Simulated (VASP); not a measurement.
A run of VASP 6.6.1 is set up as follows.

The input POSCAR:

```
TiN
1.0
    0.0000000000      2.1162502804      2.1162502804
    2.1162502804      0.0000000000      2.1162502804
    2.1162502804      2.1162502804      0.0000000000
Ti N
1 1
Direct
    0.0000000000      0.0000000000      0.0000000000
    0.5000000000      0.5000000000      0.5000000000
```

The input INCAR.step1:

```
SYSTEM = TiN
ALGO = Normal ; EDIFF = 1E-4
ENCUT = 520 ; GGA = PE
ISMEAR = 0 ; LASPH = .True.
LCHARG = .False. ; LREAL = .False.
LWAVE = .True. ; NBANDS = 16
NELM = 80 ; PREC = Accurate
SIGMA = 0.1
```

The input INCAR.step2:

```
SYSTEM = TiN
ALGO = Normal ; EDIFF = 1E-7
ENCUT = 520 ; ISIF = 2
ISMEAR = 0 ; ISTART = 1
LASPH = .True. ; LCHARG = .False.
LMIXTAU = .True. ; LREAL = .False.
LWAVE = .False. ; METAGGA = R2SCAN
NBANDS = 16 ; NELM = 80
PREC = Accurate ; SIGMA = 0.1
```

The input KPOINTS:

```
k-points
0
Gamma
  16 16 16
  0 0 0
```

Potentials or basis: VASP PAW PBE potentials, release 64 (Ti_sv, N).

Command:

```console
$ cat potpaw_PBE.64/Ti_sv/POTCAR potpaw_PBE.64/N/POTCAR > POTCAR
$ cp INCAR.step1 INCAR
$ mpirun -np 1 vasp_std > vasp.out
$ cp INCAR.step2 INCAR
$ mpirun -np 1 vasp_std > vasp.out
```

**Question.** What does it give for the band gap on the k mesh?

**Answer.** Zero (an odd number of electrons rules out a gap without spin polarisation).

**Question.** Estimate the pressure.

**Answer.** 1.5 GPa.

Caveat: the PAW data sets were made with another functional, which shifts forces and pressure a little; an odd number of electrons without spin polarisation forces a metal; a magnetic or distorted state may lie lower.

The r2SCAN single point behind this (2 atoms in its input) took 2.4 min (wall time) on one MPI rank of Intel Xeon Platinum 8259CL (Skylake/Cascade Lake). The host was shared with other jobs, which can slow a run.
